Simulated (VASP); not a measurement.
A run of VASP 6.6.1 is set up as follows.

File INCAR:

```
ALGO = Normal
EDIFF = 1E-6
ENCUT = 520
GGA = PE
ISIF = 2
ISMEAR = 0
LASPH = T
LCHARG = F
LREAL = F
LWAVE = F
NBANDS = 90
NELM = 80
PREC = Accurate
SIGMA = 0.1
```

File KPOINTS:

```
k-points
0
Gamma
  4 3 4
```

Contents of POSCAR:

```
Tc12H
1.0
    5.4800000000      0.0000000000      0.0000000000
   -4.1100000000      7.1187290000      0.0000000000
    0.0000000000      0.0000000000      4.3949600000
Tc H
12 1
Direct
    0.0002662452      0.0006274997      0.0069561498
    0.1685374880      0.2248818574      0.4959034895
    0.0026305396      0.3330966806      0.0066175801
    0.1832063807      0.5621340551      0.4912606713
    0.0019003231      0.6696140561      0.0039825163
    0.1610251267      0.8853101445      0.4990286601
    0.4991604432     -0.0009366841      0.0051882156
    0.6540694281      0.2074130087      0.4910979850
    0.4954986858      0.3326598049      0.0061365746
    0.6586566115      0.5610321730      0.4894483681
    0.5024457669      0.6690048181      0.0032091305
    0.6735195213      0.8924605783      0.4992279793
    0.8312559163      0.4405862339      0.5821559241
```

Potentials or basis: VASP PAW PBE potentials, release 64 (Tc_pv, H).

Launch:

```bash
$ cat potpaw_PBE.64/Tc_pv/POTCAR potpaw_PBE.64/H/POTCAR > POTCAR
$ mpirun -np 1 vasp_std > vasp.out
```

(1) What does it give for the pressure?

(2) Predict the band gap on the k mesh.

Answers

(1) 7.5 GPa.

(2) zero (an odd number of electrons rules out a gap without spin polarisation).

Run time: the PBE single point behind this (13 atoms in its input) took 14 min on one MPI rank of AMD EPYC 7R13 (Zen 3). The host was shared, so the time is rough.
